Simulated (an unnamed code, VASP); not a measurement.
One calculation of B3Pb, two programs

```
CELL_PARAMETERS angstrom
6.06863 0.00000 0.00000
-3.03431 5.25559 0.00000
0.00000 0.00000 3.23770
ATOMIC_POSITIONS crystal
B 0.90124 0.80249 0.25000
B 0.09876 0.90124 0.75000
B 0.19751 0.09876 0.25000
B 0.09876 0.19751 0.75000
B 0.90124 0.09876 0.25000
B 0.80249 0.90124 0.75000
Pb 0.33333 0.66667 0.25000
Pb 0.66667 0.33333 0.75000
```

Alike in both runs: functional PBE; k mesh 6 × 6 × 4; occupations gaussian, width 0.1 eV; no spin polarisation.

The unnamed code relaxed the structure, and its values are those at the end. VASP's run is a single point on that final structure, the one shown.

```csv
,VASP,unnamed code
version,VASP 6.6.1,unnamed code
potentials or method,"VASP PAW PBE potentials, release 64 (B, Pb_d)","scalar-relativistic, plane waves, PAW"
plane-wave cutoff (eV),520,420
valence electrons in the cell,46,46
```

The unnamed code gave:

```
gap on the k mesh at the Fermi level (eV) : none
pressure (GPa)                            : 0.1
rms of the force components (eV/Å)        : 0.005
```

Problem. Which values does VASP return?

Solution. gap on the k mesh at the Fermi level (eV): none; pressure (GPa): 0.1; rms of the force components (eV/Å): 0.004.

A gap of «none» marks a metal or a gap that the smearing closes.

The k mesh is coarse, so the values compare programs but aren't converged. Neither program's run includes spin-orbit coupling.

How long it took:

|  | unnamed code | VASP |
| --- | --- | --- |
| wall time | 40 s | not given |
| run on | 1 thread | 1 core |
| processor | Intel Xeon 6975P-C (Granite Rapids) | virtual AMD Turin |
| launch command | `dft run input.yaml --threads 1 --pin off --max-ram 2560MiB --backend cpu --events-out ev --progress --plain --runs-dir out` | `mpirun -np 1 vasp_std > vasp.out` |

Each run was timed once on a host shared with other jobs, which can slow it. The unnamed code's time covers its whole relaxation, of 16 steps. The unnamed code was a development build.
